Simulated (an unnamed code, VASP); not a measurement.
## InCuO: VASP beside the unnamed code

```
In Cu O
1.0
     3.42717    0.00000    0.00000
     0.00000    4.12195    0.00000
     0.00000    0.00000    6.35684
In Cu O
2 2 2
Direct
  0.00000 0.50000 0.17124
  0.50000 0.00000 0.82876
  0.50000 0.50000 0.50961
  0.00000 0.00000 0.49039
  0.50000 0.50000 0.95548
  0.00000 0.00000 0.04452
```

Alike in both runs: functional PBE; k mesh 10 × 8 × 6; occupations gaussian, width 0.1 eV; no spin polarisation.

The unnamed code relaxed the structure, and its values are those at the end. VASP's run is a single point on that final structure, the one shown.

```csv
,VASP,unnamed code
version,VASP 6.6.1,unnamed code
potentials or method,"VASP PAW PBE potentials, release 64 (In_d, Cu, O)","scalar-relativistic, plane waves, PAW"
plane-wave cutoff (eV),600,420
valence electrons in the cell,60,76
```

|  | VASP | unnamed code | unnamed code less VASP |
| --- | --- | --- | --- |
| gap on the k mesh at the Fermi level (eV) | none | none | - |
| pressure (GPa) | 0.3 | 0.0 | -0.34 |
| rms of the force components (eV/Å) | 0.016 | 0.000 | -0.0161 |

A gap of «none» marks a metal or a gap that the smearing closes. VASP's potentials hold 60 valence electrons a cell and the unnamed code's 76, so a difference there can come from the potentials and not from the codes.

Time and hardware:

|  | VASP | unnamed code |
| --- | --- | --- |
| wall time | not given | 117 s |
| run on | 1 core | 3 threads |
| processor | virtual AMD Turin | Intel Xeon at 2.5 GHz (Skylake/Cascade Lake) |
| launch command | `mpirun -np 1 vasp_std > vasp.out` | `dft run input.yaml --threads 3 --pin off --max-ram 7680MiB --backend cpu --events-out ev --progress --plain --runs-dir out` |

Each time is that of a single run on a host shared with other jobs, which can slow it. The unnamed code's time covers its whole relaxation, of 6 steps. The unnamed code was a development build.
